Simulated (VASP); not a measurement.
# TaS2 in VASP: single point with LDA

Aim: the single point of TaS2 with LDA.

Program: VASP 6.6.1. These are calculated values, not measurements. Logs are shortened: lines on timing, memory, paths and dates and some standing lists are left out, and cuts for length are marked.

## 1. The cell of the first run

The cell holds a slab with vacuum, 3 atoms: a = 3.267 Å, b = 3.267 Å, c = 25.720 Å, α = 90.00°, β = 90.00°, γ = 120.00°.

## 2. Single point, LDA

The input, INCAR:

```
SYSTEM = TaS2
PREC = Accurate
ENCUT = 400
EDIFF = 1E-6
ISMEAR = 0
SIGMA = 0.04
LREAL = .False.
LASPH = .True.
NELM = 120
ALGO = Normal
ISIF = 2
LWAVE = .False.
LCHARG = .False.
LDIPOL = .True.
IDIPOL = 3
DIPOL = 0.5 0.5 0.360
NBANDS = 18
GGA_COMPAT = .False.
NELMDL = -8
```

The input, KPOINTS:

```
regular mesh
0
Gamma
  12 12 1
  0 0 0
```

The input, POSCAR:

```
TaS2
1.0
    3.2669198291      0.0000000000      0.0000000000
   -1.6334599146      2.8292355642      0.0000000000
    0.0000000000      0.0000000000     25.7200000000
S Ta
2 1
Direct
    0.6666666667      0.3333333333      0.2997186902
    0.6666666667      0.3333333333      0.4204459377
    0.3333333333      0.6666666667      0.3600809838
```

Potentials or basis: VASP PAW LDA potentials, release 64 (S, Ta_pv).

Started as:

```
$ cat potpaw_LDA.64/S/POTCAR potpaw_LDA.64/Ta_pv/POTCAR > POTCAR
$ mpirun -np 1 vasp_std > vasp.out
```

OUTCAR:

```text
SYSTEM = TaS2
   PREC = Accurate
   ENCUT = 400
   EDIFF = 1E-6
   ISMEAR = 0
   LREAL = .False.
   LASPH = .True.
   NELM = 120
   ISIF = 2
   NELMDL = -8

 ion  position               nearest neighbor table
   1  0.667  0.333  0.300-   3 2.44   3 2.44   3 2.44
   2  0.667  0.333  0.420-   3 2.44   3 2.44   3 2.44
   3  0.333  0.667  0.360-   1 2.44   1 2.44   1 2.44   2 2.44   2 2.44   2 2.44

  LATTYP: Found a hexagonal cell.
 ALAT       =     3.2669198291
 C/A-ratio  =     7.8728592514

  Lattice vectors:

 A1 = (   3.2669198291,   0.0000000000,   0.0000000000)
 A2 = (  -1.6334599146,   2.8292355642,   0.0000000000)
 A3 = (   0.0000000000,   0.0000000000,  25.7200000000)

Analysis of symmetry for initial positions (statically):
=====================================================================
 Subroutine PRICEL returns:
 Original cell was already a primitive cell.

 Routine SETGRP: Setting up the symmetry group for a
 hexagonal supercell.

 Subroutine GETGRP returns: Found 12 space group operations
 (whereof  6 operations were pure point group operations)
 out of a pool of 24 trial point group operations.

The static configuration has the point symmetry C_3v.
 The point group associated with its full space group is D_3h.

Analysis of symmetry for dynamics (positions and initial velocities):
=====================================================================
 Subroutine PRICEL returns:
 Original cell was already a primitive cell.

 Routine SETGRP: Setting up the symmetry group for a
 hexagonal supercell.

 Subroutine GETGRP returns: Found 12 space group operations
 (whereof  6 operations were pure point group operations)
 out of a pool of 24 trial point group operations.

The dynamic configuration has the point symmetry C_3v.
 The point group associated with its full space group is D_3h.

 Subroutine INISYM returns: Found 12 space group operations
 (whereof  6 operations are pure point group operations),
 and found     1 'primitive' translations

----------------------------------------------------------------------------------------

                                     Primitive cell

  volume of cell :     237.7270

  direct lattice vectors                    reciprocal lattice vectors
     3.266919829  0.000000000  0.000000000     0.306098727  0.176726182  0.000000000
    -1.633459915  2.829235564  0.000000000     0.000000000  0.353452365  0.000000000
     0.000000000  0.000000000 25.720000000     0.000000000  0.000000000  0.038880249

  length of vectors
     3.266919829  3.266919829 25.720000000     0.353452365  0.353452365  0.038880249

  position of ions in fractional coordinates (direct lattice)
     0.666666667  0.333333333  0.299718690
     0.666666667  0.333333333  0.420445938
     0.333333333  0.666666667  0.360080984

  ion indices of the primitive-cell ions
   primitive index   ion index
                 1           1
                 2           2
                 3           3

----------------------------------------------------------------------------------------

 KPOINTS: regular mesh

Automatic generation of k-mesh.
 Grid dimensions read from file:
 generate k-points for:   12   12    1

 Generating k-lattice:

  Cartesian coordinates                     Fractional coordinates (reciprocal lattice)
     0.025508227  0.014727182  0.000000000     0.083333333  0.000000000  0.000000000
     0.000000000  0.029454364  0.000000000     0.000000000  0.083333333  0.000000000
     0.000000000  0.000000000  0.038880249     0.000000000  0.000000000  1.000000000

  Length of vectors
     0.029454364  0.029454364  0.038880249

  Shift w.r.t. Gamma in fractional coordinates (k-lattice)
     0.000000000  0.000000000  0.000000000

 Subroutine IBZKPT returns following result:
 ===========================================

 Found     19 irreducible k-points:

 Following reciprocal coordinates:
            Coordinates               Weight
  0.000000  0.000000  0.000000      1.000000
  0.083333  0.000000  0.000000      6.000000
  0.166667  0.000000  0.000000      6.000000
  0.250000  0.000000  0.000000      6.000000
  0.333333  0.000000  0.000000      6.000000
  0.416667  0.000000  0.000000      6.000000
[... 11 lines left out ...]
  0.333333  0.250000  0.000000     12.000000
  0.333333  0.333333  0.000000      2.000000
   k-points           NKPTS =     19   k-points in BZ     NKDIM =     19   number of bands    NBANDS=     18
   number of dos      NEDOS =    301   number of ions     NIONS =      3
   total plane-waves  NPLWV =  96768
   dimension x,y,z NGX =    24 NGY =   24 NGZ =  168
   dimension x,y,z NGXF=    48 NGYF=   48 NGZF=  336
   ions per type =               2   1
   NGX,Y,Z   is equivalent  to a cutoff of  12.21, 12.21, 10.86 a.u.
   NGXF,Y,Z  is equivalent  to a cutoff of  24.43, 24.43, 21.72 a.u.
 SYSTEM =  TaS2
   PREC   = accura    normal or accurate (medium, high low for compatibility)
   ISTART =      0    job   : 0-new  1-cont  2-samecut
   ICHARG =      2    charge: 1-file 2-atom 10-const
   ISPIN  =      1    spin polarized calculation?
   LNONCOLLINEAR =      F non collinear calculations
   LSORBIT =      F    spin-orbit coupling
   LASPH  =      T    aspherical Exc in radial PAW
   ENCUT  =  400.0 eV  29.40 Ry    5.42 a.u.   5.33  5.33 41.94*2*pi/ulx,y,z
   NELM   =    120;   NELMIN=  2; NELMDL= -8     # of ELM steps
   EDIFF  = 0.1E-05   stopping-criterion for ELM
   LREAL  =      F    real-space projection
   EDIFFG = 0.1E-04   stopping-criterion for IOM
   NSW    =      0    number of steps for IOM
   IBRION =     -1    ionic relax: 0-MD 1-quasi-New 2-CG
   NFREE  =      0    steps in history (QN), initial steepest desc. (CG)
   ISIF   =      2    stress and relaxation
   ISYM   =      2    0-nonsym 1-usesym 2-fastsym
   POTIM  = 0.5000    time-step for ionic-motion
   TEBEG  =    0.0;   TEEND  =   0.0 temperature during run
   PSTRESS=    0.0 pullay stress
   NELECT =      23.0000    total number of electrons
   NUPDOWN=      -1.0000    fix difference up-down
   EMIN   =  10.00;   EMAX   =-10.00  energy-range for DOS
   EFERMI =   0.00;   METHOD = LEGACY
   ISMEAR =     0;   SIGMA  =   0.04  broadening in eV -4-tet -1-fermi 0-gaus
   EFERMI_NEDOS =   21; number of points for ismear=-14 and -15
   IALGO  =     38    algorithm
   IMIX   =      4    mixing-type and parameters
     AMIX     =   0.40;   BMIX     =  1.00
     AMIX_MAG =   1.60;   BMIX_MAG =  1.00
  volume/ion in A,a.u.               =      79.24       534.75
  Fermi-wavevector in a.u.,A,eV,Ry     =   0.751550  1.420224  7.684945  0.564828
  Thomas-Fermi vector in A             =   1.848557
   LORBIT       =      0    0 simple, 1 ext, 2 COOP (PROOUT), +10 PAW based schemes
   GGA     = CA    functional components
   LHFCALC =     F    Hartree Fock is set to
   AEXX    =    0.0000 exact exchange contribution
   IVDW    =     0    specifies the selected vdW correction
   LEPSILON=     F    determine dielectric tensor
   LRPA    =     F    only Hartree local field effects (RPA)
 non-spin polarized calculation
 Gauss-broadening in eV      SIGMA  =   0.04
  energy-cutoff  :      400.00
  volume of cell :      237.73
 maximum number of plane-waves:      4361
 NGX is ok and might be reduce to    24
   NGX = 11   NGY = 11   NGZ = 83

 dipolmoment           0.000000      0.000000      0.000011 electrons x Angstroem

 number of electron      23.0000001 magnetization

 dipolmoment           0.000000      0.000000     -0.000460 electrons x Angstroem

 Free energy of the ion-electron system (eV)
  ---------------------------------------------------
  ext. energy  EPLUGINS =         0.00000000
  ---------------------------------------------------
  free energy    TOTEN  =       -25.41492180 eV

  energy without entropy =      -25.41372100  energy(sigma->0) =      -25.41432140

 E-fermi :  -3.5746     XC(G=0):  -2.9709

 val. band max:       -3.5767321430   @ k =   0.2500   0.0000   0.0000
 cond. band min:      -3.4979026450   @ k =   0.3333   0.1667   0.0000
 fundamental gap:      0.0788294980
 Fermi energy:        -3.5746126922

 k-point     1 :       0.0000    0.0000    0.0000
  band No.  band energies     occupation
      1     -37.7378      2.00000
      2     -37.5724      2.00000
      3     -37.5724      2.00000
      4     -17.6787      2.00000
      5     -15.9951      2.00000
      6      -9.2852      2.00000
[... 10 lines left out ...]
     17       1.3847      0.00000
     18       2.2835      0.00000

 k-point     2 :       0.0833    0.0000    0.0000
  band No.  band energies     occupation
      1     -37.7328      2.00000
      2     -37.5989      2.00000
      3     -37.5784      2.00000
      4     -17.5701      2.00000
      5     -15.9640      2.00000
      6      -9.1562      2.00000
[... 10 lines left out ...]
     17       1.8489      0.00000
     18       2.4161      0.00000

 k-point     3 :       0.1667    0.0000    0.0000
  band No.  band energies     occupation
      1     -37.7190      2.00000
      2     -37.6707      2.00000
      3     -37.5948      2.00000
      4     -17.2628      2.00000
      5     -15.8763      2.00000
      6      -8.8092      2.00000
[... 10 lines left out ...]
     17       2.5925      0.00000
     18       2.7913      0.00000

 k-point     4 :       0.2500    0.0000    0.0000
  band No.  band energies     occupation
      1     -37.7671      2.00000
      2     -37.7001      2.00000
      3     -37.6170      2.00000
      4     -16.8125      2.00000
      5     -15.7487      2.00000
      6      -8.4723      2.00000
[... 10 lines left out ...]
     17       3.1362      0.00000
     18       3.3575      0.00000

 k-point     5 :       0.3333    0.0000    0.0000
  band No.  band energies     occupation
      1     -37.8617      2.00000
      2     -37.6811      2.00000
      3     -37.6392      2.00000
      4     -16.3135      2.00000
      5     -15.6103      2.00000
      6      -8.7867      2.00000
[... 10 lines left out ...]
     17       3.3319      0.00000
     18       3.9582      0.00000

 k-point     6 :       0.4167    0.0000    0.0000
  band No.  band energies     occupation
      1     -37.9298      2.00000
      2     -37.6672      2.00000
      3     -37.6553      2.00000
      4     -15.9035      2.00000
      5     -15.5009      2.00000
      6      -9.2492      2.00000
[... 10 lines left out ...]
     17       2.5559      0.00000
     18       4.3087      0.00000

 k-point     7 :       0.5000    0.0000    0.0000
  band No.  band energies     occupation
      1     -37.9546      2.00000
      2     -37.6621      2.00000
      3     -37.6612      2.00000
      4     -15.7403      2.00000
      5     -15.4588      2.00000
      6      -9.4330      2.00000
[... 10 lines left out ...]
     17       2.0013      0.00000
     18       4.4291      0.00000

 k-point     8 :       0.0833    0.0833    0.0000
  band No.  band energies     occupation
      1     -37.7233      2.00000
      2     -37.6467      2.00000
      3     -37.5910      2.00000
      4     -17.3620      2.00000
      5     -15.9045      2.00000
      6      -8.9148      2.00000
[... 10 lines left out ...]
     17       2.4367      0.00000
     18       2.6705      0.00000
[... 124 lines left out ...]
     17       3.9398      0.00000
     18       4.3955      0.00000

 k-point    15 :       0.3333    0.1667    0.0000
  band No.  band energies     occupation
      1     -37.9072      2.00000
      2     -37.7108      2.00000
      3     -37.6621      2.00000
      4     -15.7548      2.00000
      5     -15.4404      2.00000
      6      -8.9261      2.00000
[... 10 lines left out ...]
     17       3.1600      0.00000
     18       4.8860      0.00000

 k-point    16 :       0.4167    0.1667    0.0000
  band No.  band energies     occupation
      1     -37.9236      2.00000
      2     -37.7211      2.00000
      3     -37.6577      2.00000
      4     -15.6115      2.00000
      5     -15.3992      2.00000
      6      -9.0370      2.00000
[... 10 lines left out ...]
     17       2.6156      0.00000
     18       5.4011      0.00000

 k-point    17 :       0.2500    0.2500    0.0000
  band No.  band energies     occupation
      1     -37.8848      2.00000
      2     -37.7340      2.00000
      3     -37.6621      2.00000
      4     -15.7595      2.00000
      5     -15.4342      2.00000
      6      -8.6877      2.00000
[... 10 lines left out ...]
     17       3.7511      0.00000
     18       4.7578      0.00000

 k-point    18 :       0.3333    0.2500    0.0000
  band No.  band energies     occupation
      1     -37.8895      2.00000
      2     -37.7720      2.00000
      3     -37.6551      2.00000
      4     -15.5370      2.00000
      5     -15.3628      2.00000
      6      -8.6350      2.00000
[... 10 lines left out ...]
     17       3.3042      0.00000
     18       4.5687      0.00000

 k-point    19 :       0.3333    0.3333    0.0000
  band No.  band energies     occupation
      1     -37.8614      2.00000
      2     -37.8161      2.00000
      3     -37.6526      2.00000
      4     -15.4558      2.00000
      5     -15.3318      2.00000
      6      -8.7029      2.00000
[... 10 lines left out ...]
     17       3.6355      0.00000
     18       3.8932      0.00000

------------------------ aborting loop because EDIFF is reached ----------------------------------------

 vacuum level on the upper side and lower side of the slab       (xc-potential included)        -0.014        -0.005

  FORCE on cell =-STRESS in cart. coord.  units (eV):
  Direction    XX          YY          ZZ          XY          YZ          ZX
  --------------------------------------------------------------------------------------
  -------------------------------------------------------------------------------------
  Total        0.2793829      0.2793829      0.0743095     -0.0000000      0.0000000      0.0000000
  in kB        1.8829202      1.8829202      0.5008141     -0.0000000      0.0000000      0.0000000
  external PRESSURE =       1.4222181 kB  Pullay stress =       0.0000000 kB

 VOLUME and BASIS-vectors are now :
 -----------------------------------------------------------------------------
  energy-cutoff  :      400.00
  volume of cell :      237.73
      direct lattice vectors                 reciprocal lattice vectors
     3.266919829  0.000000000  0.000000000     0.306098727  0.176726182  0.000000000
    -1.633459915  2.829235564  0.000000000     0.000000000  0.353452365  0.000000000
     0.000000000  0.000000000 25.720000000     0.000000000  0.000000000  0.038880249

 POSITION                                       TOTAL-FORCE (eV/Angst)
 -----------------------------------------------------------------------------------
      1.63346      0.94308      7.70876        -0.000000     -0.000000     -0.031230
      1.63346      0.94308     10.81387         0.000000     -0.000000      0.031230
     -0.00000      1.88616      9.26128         0.000000      0.000000      0.000000
 -----------------------------------------------------------------------------------
    total drift:                               -0.000000      0.000000     -0.065712

  FREE ENERGIE OF THE ION-ELECTRON SYSTEM (eV)
  ---------------------------------------------------
  free  energy   TOTEN  =       -25.4149217977 eV

  energy  without entropy=      -25.4137210043  energy(sigma->0) =      -25.41432140

 vacuum level on the upper side and lower side of the slab         2.571         2.581
```

Wall time 98 s (1 thread of Intel Xeon (Emerald Rapids), shared host); peak memory 0.25 GiB.

Results:

| Item | Value |
| --- | --- |
| Free energy | -25.4149 eV |
| Largest force | 0.031 eV/Å |
| Band gap on the k mesh | zero (an odd number of electrons rules out a gap without spin polarisation) |

Forces on the atoms (eV/Å):
```
S    0.000  0.000 -0.031
S    0.000  0.000  0.031
Ta   0.000  0.000  0.000
```

Caveat: spin-orbit coupling is left out, which moves the levels of the heavy elements; an odd number of electrons without spin polarisation forces a metal; a magnetic or distorted state may lie lower.

The gap in the log of VASP goes by the Fermi energy; the results here count the filled bands.